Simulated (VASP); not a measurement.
# ZnSi11N15 (a cell with a defect) in VASP: a series of runs

The runs below take ZnSi11N15 (a cell with a defect) through single point, with PBE.

All numbers are computed with VASP 6.6.1; they aren't measurements. Logs are shortened: lines on timing, memory, paths and dates and some standing lists are left out, and cuts for length are marked.

**1. The cell of the first run**

The cell holds a defect, 27 atoms: a = 7.663 Å, b = 7.663 Å, c = 5.852 Å, α = 90.00°, β = 90.00°, γ = 120.00°.

**2. Single point, PBE**

INCAR

```
SYSTEM = ZnSi11N15
PREC = Accurate ; ENCUT = 520
EDIFF = 1E-6 ; ISMEAR = -1
SIGMA = 0.01 ; LREAL = .False.
LASPH = .True. ; NELM = 120
ALGO = Normal ; ISIF = 2
LWAVE = .False. ; LCHARG = .False.
GGA = PE ; NBANDS = 84
NELECT = 130.0 ; GGA_COMPAT = .False.
```

KPOINTS

```
Automatic mesh
0
Gamma
  1 1 1
  0.25 0.25 0.25
```

POSCAR

```
ZnSi11N15
1.0
    7.6633883300      0.0000000000      0.0000000000
   -3.8316941700      6.6366889800      0.0000000000
    0.0000000000      0.0000000000      5.8522780000
Si N Zn
11 15 1
Direct
    0.2227068040      0.8120130679      0.3605993327
    0.4004574927      0.2301888440      0.1255024475
    0.8089401733      0.5788024960      0.1253129927
    0.1778444340      0.4041836308      0.3666929153
    0.5885912085      0.7638919359      0.3653686196
    0.7675378599      0.1810772993      0.1246753491
    0.2225865145      0.8118554929      0.8869410912
    0.9288565108      0.7336920692      0.6245333335
    0.1786132187      0.4043193360      0.8803798070
    0.5886342021      0.7644708006      0.8812138104
    0.8103415232      0.1019780633      0.6237838335
    0.3328985721      0.6653998334      0.3762653627
    0.6567752282      0.3242046687      0.1286459987
    0.9603903646      0.6552654177      0.3625563185
    0.2987895136      0.9665324752      0.1239932270
    0.6720453971      0.7027137447      0.1232941845
    0.3406311891      0.3187785134      0.3557860832
    0.0263230400      0.3351462976      0.1229527703
    0.6943419171      0.0275755402      0.3673587833
    0.3328504413      0.6654072184      0.8652073108
    0.9597424185      0.6558924543      0.8873377364
    0.2096676412      0.9142247744      0.6240967624
    0.7134604046      0.7585360797      0.6236650982
    0.3437918203      0.3214023291      0.8946107237
    0.0338142498      0.3173179872      0.6239606073
    0.6932601813      0.0287578321      0.8799619129
    0.3600455169      0.2061355710      0.6253975834
```

Potentials or basis: VASP PAW PBE potentials, release 64 (Si, N, Zn).

Command:

```console
cat potpaw_PBE.64/Si/POTCAR potpaw_PBE.64/N/POTCAR potpaw_PBE.64/Zn/POTCAR > POTCAR
mpirun -np 1 vasp_std > vasp.out
```

OUTCAR:

```text
SYSTEM = ZnSi11N15
   PREC = Accurate
   ENCUT = 520
   EDIFF = 1E-6
   ISMEAR = -1
   LREAL = .False.
   LASPH = .True.
   NELM = 120
   ISIF = 2
   GGA = PE
   NELECT = 130.0

 ion  position               nearest neighbor table
   1  0.223  0.812  0.361-  12 1.71  15 1.72  14 1.75  22 1.75   8 2.54   7 2.77   4 2.97   5 3.01
                            27 3.07   3 3.08   7 3.08   2 3.11
   2  0.400  0.230  0.126-  17 1.67  24 1.68  13 1.72  15 1.77   3 2.93  27 2.94  27 2.94   4 2.99
                             9 3.00   6 3.02   1 3.11   7 3.12
   3  0.809  0.579  0.125-  13 1.70  14 1.71  21 1.72  16 1.73   6 2.90   2 2.93   5 3.04  10 3.05
                             1 3.08   7 3.09   8 3.11   8 3.12
   4  0.178  0.404  0.367-  17 1.67  12 1.74  18 1.75  25 1.79   9 2.85  27 2.94   1 2.97   5 2.97
                             2 2.99  11 3.01   9 3.01   6 3.07
   5  0.589  0.764  0.365-  12 1.71  16 1.71  19 1.76  23 1.80  11 2.74  10 2.83   4 2.97   1 3.01
                            10 3.02   3 3.04   6 3.11   8 3.12
   6  0.768  0.181  0.125-  13 1.69  18 1.73  19 1.75  26 1.75   3 2.90   2 3.02  11 3.03  11 3.04
                             4 3.07   9 3.08   5 3.11  10 3.12
   7  0.223  0.812  0.887-  20 1.71  15 1.73  22 1.75  21 1.75   8 2.54   1 2.77   9 2.97  10 3.00
                            27 3.07   1 3.08   3 3.09   2 3.12
   8  0.929  0.734  0.625-  14 1.71  21 1.71  23 1.75  22 1.89   7 2.54   1 2.54   3 3.11  10 3.12
                             3 3.12   5 3.12
   9  0.179  0.404  0.880-  24 1.68  18 1.74  20 1.74  25 1.79   4 2.85  27 2.93   7 2.97  10 2.97
                             2 3.00   4 3.01  11 3.01   6 3.08
  10  0.589  0.764  0.881-  20 1.71  16 1.72  26 1.77  23 1.80  11 2.73   5 2.83   9 2.97   7 3.00
                             5 3.02   3 3.05   8 3.12   6 3.12
  11  0.810  0.102  0.624-  25 1.68  19 1.69  26 1.69  23 2.35  10 2.73   5 2.74   4 3.01   9 3.01
                             6 3.03   6 3.04
  12  0.333  0.665  0.376-   1 1.71   5 1.71   4 1.74
  13  0.657  0.324  0.129-   6 1.69   3 1.70   2 1.72
  14  0.960  0.655  0.363-   8 1.71   3 1.71   1 1.75
  15  0.299  0.967  0.124-   1 1.72   7 1.73   2 1.77
  16  0.672  0.703  0.123-   5 1.71  10 1.72   3 1.73
  17  0.341  0.319  0.356-   2 1.67   4 1.67  27 1.84
  18  0.026  0.335  0.123-   6 1.73   9 1.74   4 1.75
  19  0.694  0.028  0.367-  11 1.69   6 1.75   5 1.76
  20  0.333  0.665  0.865-   7 1.71  10 1.71   9 1.74
  21  0.960  0.656  0.887-   8 1.71   3 1.72   7 1.75
  22  0.210  0.914  0.624-   7 1.75   1 1.75   8 1.89  27 1.94
  23  0.713  0.759  0.624-   8 1.75  10 1.80   5 1.80  11 2.35
  24  0.344  0.321  0.895-   2 1.68   9 1.68  27 1.84
  25  0.034  0.317  0.624-  11 1.68   9 1.79   4 1.79
  26  0.693  0.029  0.880-  11 1.69   6 1.75  10 1.77
  27  0.360  0.206  0.625-  17 1.84  24 1.84  22 1.94   9 2.93   2 2.94   2 2.94   4 2.94   7 3.07
                             1 3.07

  LATTYP: Found a hexagonal cell.
 ALAT       =     7.6633883300
 C/A-ratio  =     0.7636671597

  Lattice vectors:

 A1 = (   7.6633883300,   0.0000000000,   0.0000000000)
 A2 = (  -3.8316941700,   6.6366889800,   0.0000000000)
 A3 = (   0.0000000000,   0.0000000000,   5.8522780000)

Analysis of symmetry for initial positions (statically):
=====================================================================
 Subroutine PRICEL returns:
 Original cell was already a primitive cell.

 Routine SETGRP: Setting up the symmetry group for a
 hexagonal supercell.

 Subroutine GETGRP returns: Found  1 space group operations
 (whereof  1 operations were pure point group operations)
 out of a pool of 24 trial point group operations.

The static configuration has the point symmetry C_1 .

Analysis of symmetry for dynamics (positions and initial velocities):
=====================================================================
 Subroutine PRICEL returns:
 Original cell was already a primitive cell.

 Routine SETGRP: Setting up the symmetry group for a
 hexagonal supercell.

 Subroutine GETGRP returns: Found  1 space group operations
 (whereof  1 operations were pure point group operations)
 out of a pool of 24 trial point group operations.

The dynamic configuration has the point symmetry C_1 .

 Subroutine INISYM returns: Found  1 space group operations
 (whereof  1 operations are pure point group operations),
 and found     1 'primitive' translations

----------------------------------------------------------------------------------------

[... 72 lines left out ...]

 KPOINTS: Automatic mesh

Automatic generation of k-mesh.
 Grid dimensions read from file:
 generate k-points for:    1    1    1

 Generating k-lattice:

  Cartesian coordinates                     Fractional coordinates (reciprocal lattice)
     0.130490582  0.075338772  0.000000000     1.000000000  0.000000000  0.000000000
     0.000000000  0.150677545  0.000000000     0.000000000  1.000000000  0.000000000
     0.000000000  0.000000000  0.170873632     0.000000000  0.000000000  1.000000000

  Length of vectors
     0.150677545  0.150677545  0.170873632

  Shift w.r.t. Gamma in fractional coordinates (k-lattice)
     0.250000000  0.250000000  0.250000000

 Subroutine IBZKPT returns following result:
 ===========================================

 Found      6 irreducible k-points:

 Following reciprocal coordinates:
            Coordinates               Weight
  0.250000  0.250000  0.250000      2.000000
 -0.250000  0.500000  0.250000      2.000000
  0.500000  0.250000  0.250000      2.000000
 -0.250000 -0.250000  0.250000      2.000000
  0.250000  0.500000  0.250000      2.000000
  0.500000 -0.250000  0.250000      2.000000
   k-points           NKPTS =      6   k-points in BZ     NKDIM =      6   number of bands    NBANDS=     84
   number of dos      NEDOS =    301   number of ions     NIONS =     27
   total plane-waves  NPLWV = 172800
   dimension x,y,z NGX =    60 NGY =   60 NGZ =   48
   dimension x,y,z NGXF=   120 NGYF=  120 NGZF=   96
   ions per type =              11  15   1
   NGX,Y,Z   is equivalent  to a cutoff of  13.02, 13.02, 13.64 a.u.
   NGXF,Y,Z  is equivalent  to a cutoff of  26.03, 26.03, 27.27 a.u.
 SYSTEM =  ZnSi11N15
   PREC   = accura    normal or accurate (medium, high low for compatibility)
   ISTART =      0    job   : 0-new  1-cont  2-samecut
   ICHARG =      2    charge: 1-file 2-atom 10-const
   ISPIN  =      1    spin polarized calculation?
   LNONCOLLINEAR =      F non collinear calculations
   LSORBIT =      F    spin-orbit coupling
   LASPH  =      T    aspherical Exc in radial PAW
   ENCUT  =  520.0 eV  38.22 Ry    6.18 a.u.  14.25 14.25 10.88*2*pi/ulx,y,z
   NELM   =    120;   NELMIN=  2; NELMDL= -5     # of ELM steps
   EDIFF  = 0.1E-05   stopping-criterion for ELM
   LREAL  =      F    real-space projection
   EDIFFG = 0.1E-04   stopping-criterion for IOM
   NSW    =      0    number of steps for IOM
   IBRION =     -1    ionic relax: 0-MD 1-quasi-New 2-CG
   NFREE  =      0    steps in history (QN), initial steepest desc. (CG)
   ISIF   =      2    stress and relaxation
   ISYM   =      2    0-nonsym 1-usesym 2-fastsym
   POTIM  = 0.5000    time-step for ionic-motion
   TEBEG  =    0.0;   TEEND  =   0.0 temperature during run
   PSTRESS=    0.0 pullay stress
   NELECT =     130.0000    total number of electrons
   NUPDOWN=      -1.0000    fix difference up-down
   EMIN   =  10.00;   EMAX   =-10.00  energy-range for DOS
   EFERMI =   0.00;   METHOD = LEGACY
   ISMEAR =    -1;   SIGMA  =   0.01  broadening in eV -4-tet -1-fermi 0-gaus
   EFERMI_NEDOS =   21; number of points for ismear=-14 and -15
   IALGO  =     38    algorithm
   IMIX   =      4    mixing-type and parameters
     AMIX     =   0.40;   BMIX     =  1.00
     AMIX_MAG =   1.60;   BMIX_MAG =  1.00
  volume/ion in A,a.u.               =      11.02        74.39
  Fermi-wavevector in a.u.,A,eV,Ry     =   1.242101  2.347230 20.991267  1.542815
  Thomas-Fermi vector in A             =   2.376470
   LORBIT       =      0    0 simple, 1 ext, 2 COOP (PROOUT), +10 PAW based schemes
   GGA     = PE    functional components
   LHFCALC =     F    Hartree Fock is set to
   AEXX    =    0.0000 exact exchange contribution
   IVDW    =     0    specifies the selected vdW correction
   LEPSILON=     F    determine dielectric tensor
   LRPA    =     F    only Hartree local field effects (RPA)
 non-spin polarized calculation
  energy-cutoff  :      520.00
  volume of cell :      297.64
 maximum number of plane-waves:      8005
 NGX is ok and might be reduce to    60
   NGX = 29   NGY = 29   NGZ = 21

 number of electron     129.9999985 magnetization

 Free energy of the ion-electron system (eV)
  ---------------------------------------------------
  ext. energy  EPLUGINS =         0.00000000
  ---------------------------------------------------
  free energy    TOTEN  =      -217.07312283 eV

  energy without entropy =     -217.07312283  energy(sigma->0) =     -217.07312283

 E-fermi :   5.9781     XC(G=0): -10.4811

 val. band max:        5.6902349178   @ k =  -0.2500  -0.2500   0.2500
 cond. band min:       9.3719433011   @ k =   0.2500   0.5000   0.2500
 fundamental gap:      3.6817083833
 Fermi energy:         5.9781397994

 k-point     1 :       0.2500    0.2500    0.2500
  band No.  band energies     occupation
      1     -11.9639      2.00000
      2     -11.5048      2.00000
      3     -10.9777      2.00000
      4     -10.5296      2.00000
      5     -10.3083      2.00000
      6      -9.9877      2.00000
[... 469 lines left out ...]
     76      12.0994      0.00000
     77      12.3388      0.00000
 [bands above 77 left out]

------------------------ aborting loop because EDIFF is reached ----------------------------------------

  FORCE on cell =-STRESS in cart. coord.  units (eV):
  Direction    XX          YY          ZZ          XY          YZ          ZX
  --------------------------------------------------------------------------------------
  -------------------------------------------------------------------------------------
  Total        1.7296159      5.3415890      8.2036514     -4.7326250      0.0357028      0.0070306
  in kB        9.3102855     28.7530423     44.1591326    -25.4750724      0.1921833      0.0378448
  external PRESSURE =      27.4074868 kB  Pullay stress =       0.0000000 kB

 VOLUME and BASIS-vectors are now :
 -----------------------------------------------------------------------------
  energy-cutoff  :      520.00
  volume of cell :      297.64
      direct lattice vectors                 reciprocal lattice vectors
     7.663388330  0.000000000  0.000000000     0.130490582  0.075338772  0.000000000
    -3.831694170  6.636688980  0.000000000     0.000000000  0.150677545  0.000000000
     0.000000000  0.000000000  5.852278000     0.000000000  0.000000000  0.170873632

 POSITION                                       TOTAL-FORCE (eV/Angst)
 -----------------------------------------------------------------------------------
     -1.40470      5.38908      2.11033        -0.069077     -0.054511      0.042618
      2.18685      1.52769      0.73448        -0.072623      0.099730     -0.039142
      3.98143      3.84133      0.73337        -0.022872     -0.054436     -0.046680
     -0.18582      2.68244      2.14599        -0.023973      0.010872      0.000836
      1.58360      5.06971      2.13824         0.053618     -0.048897      0.016731
      5.18811      1.20175      0.72963         0.086010      0.058467     -0.084398
[... 19 lines left out ...]
      5.20253      0.19086      5.14978         0.004721      0.037902      0.080599
      1.96932      1.36806      3.66000         0.021656      0.012229      0.009395
 -----------------------------------------------------------------------------------
    total drift:                               -0.000731      0.001246     -0.000130

  FREE ENERGIE OF THE ION-ELECTRON SYSTEM (eV)
  ---------------------------------------------------
  free  energy   TOTEN  =      -217.0731228251 eV

  energy  without entropy=     -217.0731228251  energy(sigma->0) =     -217.07312283
```

Wall time 3.9 min (1 thread of Intel Xeon Platinum 8375C at 2.90GHz (Ice Lake), shared host); peak memory 0.45 GiB.

What came out:

| Quantity | Value |
| --- | --- |
| Free energy | -217.0731 eV |
| Largest force | 0.156 eV/Å |

Forces on the atoms (eV/Å):
```
Si  -0.069 -0.055  0.043
Si  -0.073  0.100 -0.039
Si  -0.023 -0.054 -0.047
Si  -0.024  0.011  0.001
Si   0.054 -0.049  0.017
Si   0.086  0.058 -0.084
Si  -0.047 -0.068  0.026
Si   0.046 -0.056  0.011
Si   0.011  0.022 -0.017
Si   0.030 -0.070  0.012
Si   0.066  0.119  0.030
N   -0.043 -0.040  0.081
N    0.075  0.088 -0.072
N   -0.016  0.070  0.039
N    0.018 -0.081 -0.026
N    0.022  0.000  0.033
N    0.028  0.022 -0.146
N   -0.106 -0.085  0.070
N   -0.033  0.110 -0.052
N   -0.032  0.002  0.080
N    0.071  0.059 -0.116
N    0.079  0.006 -0.013
N   -0.103  0.004  0.007
N   -0.016 -0.013  0.101
N   -0.028 -0.151 -0.024
N    0.005  0.038  0.081
Zn   0.022  0.012  0.009
```

Caveat: the cell carries a net charge on a neutralising background, which shifts energy and pressure; the cell is charged against a uniform background, so pressure and absolute levels hang on convention.

**3. Single point, PBE**

INCAR

```
ALGO = Normal
EDIFF = 1E-6
ENCUT = 520
GGA = PE
GGA_COMPAT = False
ISIF = 2
ISMEAR = -1
LASPH = True
LCHARG = False
LREAL = False
LWAVE = False
NBANDS = 84
NELECT = 130.0
NELM = 120
PREC = Accurate
SIGMA = 0.01
```

KPOINTS is that of step 2.

POSCAR

```
ZnSi11N15
1.0
    7.6633883300      0.0000000000      0.0000000000
   -3.8316941700      6.6366889800      0.0000000000
    0.0000000000      0.0000000000      5.8522780000
Si N Zn
11 15 1
Direct
    0.2332906727      0.8168481126      0.3636409677
    0.3989002482      0.2299363039      0.1220837038
    0.8239989597      0.5978580231      0.1285792659
    0.1679606764      0.3976851609      0.3685499031
    0.5966355454      0.7703881065      0.3743872893
    0.7624643527      0.1763850757      0.1250458367
    0.2312862069      0.8120408518      0.8912107957
    0.8286480320      0.5970140986      0.6275005575
    0.1688764136      0.3944156949      0.8751455744
    0.5975360282      0.7704953554      0.8736947892
    0.7753289552      0.1731651261      0.6254029170
    0.3335500759      0.6629661525      0.3707745116
    0.6636381387      0.3387356028      0.1300035115
    0.9742957585      0.6823064961      0.3789561491
    0.3123848809      0.9694768788      0.1249725433
    0.6690814311      0.7020225095      0.1242858403
    0.3100829245      0.2872601690      0.3556759968
    0.0216404163      0.3434421600      0.1217615519
    0.6947570761      0.0296138165      0.3750209722
    0.3337340249      0.6614722821      0.8703438445
    0.9741567140      0.6818756890      0.8777801361
    0.6929590029      1.3410145535      0.6304175103
    0.6712324736      0.7007890635      0.6243136067
    0.3081795487      0.2825928835      0.8887876908
    0.0344247798      0.3257463180      0.6216246491
    0.6957964488      0.0293335956      0.8748994027
    0.4102296436      0.2356605808      0.6201469917
```

Potentials or basis: VASP PAW PBE potentials, release 64 (Si, N, Zn).

Command:

```console
cat potpaw_PBE.64/Si/POTCAR potpaw_PBE.64/N/POTCAR potpaw_PBE.64/Zn/POTCAR > POTCAR
mpirun -np 1 vasp_std > vasp.out
```

Wall time 4 min (1 thread of Intel Xeon Platinum 8375C at 2.90GHz (Ice Lake), shared host); peak memory 0.45 GiB.

Results (log left out):

```
Free energy   : -214.7670 eV
Largest force : 0.385 eV/Å
```

Forces in eV/Å, atoms in the order of the input:
```
Si  -0.128 -0.079  0.075
Si   0.045  0.002  0.263
Si   0.039  0.078 -0.107
Si   0.033 -0.017  0.067
Si   0.059 -0.097  0.028
Si   0.152  0.074 -0.039
Si  -0.079  0.028 -0.096
Si   0.051 -0.018  0.090
Si  -0.313  0.200 -0.101
Si  -0.018 -0.128  0.009
Si   0.076  0.120 -0.062
N    0.006 -0.012  0.130
N   -0.092 -0.029 -0.167
N    0.125  0.077 -0.060
N   -0.086 -0.087 -0.015
N   -0.029  0.024  0.064
N    0.018 -0.019 -0.310
N   -0.105 -0.139  0.012
N    0.030  0.097  0.017
N    0.083 -0.072  0.084
N   -0.066 -0.018 -0.143
N   -0.041  0.017 -0.054
N   -0.010  0.023 -0.010
N    0.138  0.012  0.062
N    0.012 -0.083  0.121
N   -0.014  0.125  0.045
Zn   0.115 -0.081  0.098
```

Levels at points of the mesh, in eV from the Fermi level:
```
           k point  band 62  band 63  band 64  band 65  band 66  band 67  band 68  band 69
(0.25, 0.25, 0.25)    -0.81    -0.46    -0.35    -0.07     0.09     2.88     4.46     5.22
```

Caveat: the cell carries a net charge on a neutralising background, which shifts energy and pressure; the cell is charged against a uniform background, so pressure and absolute levels hang on convention.
